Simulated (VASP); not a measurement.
Input of a VASP 6.6.1 run:

INCAR

```
SYSTEM = AlAs
PREC     = Accurate       ! precision mode
ENCUT    = 500            ! plane-wave cutoff, eV
EDIFF    = 1E-7           ! SCF threshold, eV
ISMEAR   = 0              ! smearing method
SIGMA    = 0.02           ! smearing width, eV
LREAL    = .FALSE.        ! projectors in reciprocal space
LASPH    = .TRUE.         ! aspherical terms in the spheres
NELM     = 120            ! most SCF steps
ALGO     = Normal         ! electronic algorithm
ISIF     = 3              ! what is computed and relaxed
LWAVE    = .FALSE.        ! write WAVECAR
LCHARG   = .FALSE.        ! write CHGCAR
GGA      = PS             ! functional
IBRION   = 2              ! ionic algorithm
NSW      = 100            ! ionic steps
EDIFFG   = -0.002         ! ionic threshold
GGA_COMPAT= .FALSE.      
NELMIN   = 4
```

Contents of KPOINTS:

```
regular mesh
0
G
  10 10 10
  0 0 0
```

The input POSCAR:

```
AlAs
1.0
    0.0000000000      2.8305000000      2.8305000000
    2.8305000000      0.0000000000      2.8305000000
    2.8305000000      2.8305000000      0.0000000000
Al As
1 1
Direct
    0.0000000000      0.0000000000      0.0000000000
    0.2500000000      0.2500000000      0.2500000000
```

Potentials or basis: VASP PAW PBE potentials, release 64 (Al, As).

Run with:

```bash
$ cat potpaw_PBE.64/Al/POTCAR potpaw_PBE.64/As/POTCAR > POTCAR
$ mpirun -np 1 vasp_std > vasp.out
```

Q: Predict the relaxed volume.

A: 22.93 Å³/atom.

Q: Estimate the band gap on the k mesh.

A: 1.34 eV (least direct gap 1.89 eV).

Q: Estimate the space group after relaxing (to 0.1 Å).

A: F-43m (No. 216).

Q: Estimate the relaxed cell.

A: a = 4.018 Å, b = 4.018 Å, c = 4.018 Å, α = 60.00°, β = 60.00°, γ = 60.00°.

Step by step:
```csv
step,energy change (eV),largest force (eV/Å),pressure (GPa),volume (Å³)
1,0.0000,0.0000,0.81,45.35
2,-0.0009,0.0000,-0.40,46.11
3,-0.0013,0.0000,0.00,45.85
```

Caveat: the PAW data sets were made with another functional, which shifts forces and pressure a little. A k mesh can miss the band edges.

Timing: the PBEsol cell relaxation behind this (2 atoms in its input) took 56 s of wall time on one MPI rank of Intel Xeon 8259CL. The host was shared with other jobs.
